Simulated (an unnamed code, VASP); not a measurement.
**ZnS in VASP and in the unnamed code**

Contents of INCAR:

```
SYSTEM = ZnS
ALGO = Normal ; EDIFF = 1E-6
ENCUT = 500 ; GGA = PS
GGA_COMPAT = .FALSE. ; ISIF = 2
ISMEAR = 0 ; LASPH = .TRUE.
LCHARG = .FALSE. ; LREAL = .FALSE.
LWAVE = .FALSE. ; NBANDS = 46
NELM = 120 ; PREC = Accurate
SIGMA = 0.1
```

File KPOINTS:

```
k-points
0
G
  6 6 2
  0 0 0
```

File POSCAR:

```
ZnS
1.0
    3.8089500615      0.0000000000      0.0000000000
   -1.9044750307      3.2986475150      0.0000000000
    0.0000000000      0.0000000000     12.4525986900
Zn S
4 4
Direct
    0.6666666700      0.3333333300      0.7499255000
    0.3333333300      0.6666666700      0.2499255000
    0.0000000000      0.0000000000      0.5000013000
    0.0000000000      0.0000000000      0.0000013000
    0.6666666700      0.3333333300      0.9377315200
    0.3333333300      0.6666666700      0.4377315200
    0.0000000000      0.0000000000      0.6873406800
    0.0000000000      0.0000000000      0.1873406800
```

Input for the unnamed code:

```yaml
crystal:
  lattice:
    - [3.8089500615, 0.0, 0.0]
    - [-1.9044750307, 3.298647515, 0.0]
    - [0.0, 0.0, 12.45259869]
  atoms:
    - { symbol: Zn, position: [0.66666667, 0.33333333, 0.7499255] }
    - { symbol: Zn, position: [0.33333333, 0.66666667, 0.2499255] }
    - { symbol: Zn, position: [0.0, 0.0, 0.5000013] }
    - { symbol: Zn, position: [0.0, 0.0, 1.3e-06] }
    - { symbol: S, position: [0.66666667, 0.33333333, 0.93773152] }
    - { symbol: S, position: [0.33333333, 0.66666667, 0.43773152] }
    - { symbol: S, position: [0.0, 0.0, 0.68734068] }
    - { symbol: S, position: [0.0, 0.0, 0.18734068] }
basis:
  ecutwfc: 420
kpoints:
  mp_grid: { grid: [6, 6, 2] }
hamiltonian:
  xc: pbesol
scf:
  occupations: { method: gaussian, width: 0.1 }
output:
  forces: true
  stress: true
  eigenvalues: true
```

Alike in both runs: task single point; functional PBEsol; k mesh 6 × 6 × 2; occupations gaussian, width 0.1 eV; no spin polarisation.

|  | VASP | unnamed code |
| --- | --- | --- |
| version | VASP 6.6.1 | unnamed code |
| potentials or method | VASP PAW PBE potentials, release 64 (Zn, S) | scalar-relativistic, plane waves, PAW |
| plane-wave cutoff (eV) | 500 | 420 |
| valence electrons in the cell | 72 | 72 |

VASP gave:

* gap on the k mesh at the Fermi level (eV): 2.05
* least direct gap on the mesh (eV): 2.05
* pressure (GPa): -1.2
* rms of the force components (eV/Å): 0.006

Q: Which values does the unnamed code return?

A: gap on the k mesh at the Fermi level (eV): 2.05; least direct gap on the mesh (eV): 2.05; pressure (GPa): -1.3; rms of the force components (eV/Å): 0.006.

VASP's potentials were made for PBE, not for PBEsol. Atom by atom the forces differ by 0.000 eV/Å (rms over components). With one functional, cell and mesh, what is left measures potentials, basis and numerics.

How long it took:

- unnamed code: 2.6 s of wall time on 4 threads of an Intel Xeon 6975P-C (Granite Rapids), started by `dft run input.yaml --threads 4 --pin off --max-ram 8192MiB --backend cpu --events-out ev --progress --plain --runs-dir out`.

Each time is that of a single run on a shared host, so it is rough. A run may also have computed things that aren't shown. The unnamed code was a development build.
